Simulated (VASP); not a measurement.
Here is a VASP 6.6.1 calculation.

File INCAR:

```
PREC = Accurate
ENCUT = 500
EDIFF = 1E-6
ISMEAR = 0
SIGMA = 0.2
LREAL = False
LASPH = True
NELM = 120
ALGO = Normal
ISIF = 2
LWAVE = False
LCHARG = False
GGA = PE
NBANDS = 26
GGA_COMPAT = False
```

KPOINTS

```
Automatic mesh
0
Gamma
  6 6 6
```

The input POSCAR:

```
Tl2Zn
1.0
    2.1820601401      1.2598130093      5.2104430647
   -2.1820601401      1.2598130093      5.2104430647
    0.0000000000     -2.5196260186      5.2104430647
Zn Tl
1 2
Direct
    0.0000000000      0.0000000000      0.0000000000
    0.2393943466      0.2393943466      0.2393943466
    0.7606056534      0.7606056534      0.7606056534
```

Potentials or basis: VASP PAW PBE potentials, release 64 (Zn, Tl_d).

Command:

```sh
$ cat potpaw_PBE.64/Zn/POTCAR potpaw_PBE.64/Tl_d/POTCAR > POTCAR
$ mpirun -np 1 vasp_std > vasp.out
```

(1) What does it give for the largest force?

(2) What does it give for the band gap on the k mesh?

(3) Predict the pressure.

Answers

(1) 0.062 eV/Å.

(2) zero (bands 19 and 20 overlap by 4.12 eV).

(3) 0.4 GPa.

Caveat: spin-orbit coupling is left out, which moves the levels of the heavy elements.

Timing: the PBE single point behind this (3 atoms in its input) took 2.1 min of wall time on one MPI rank of Intel Xeon (Emerald Rapids). The host was shared, so the time is rough.
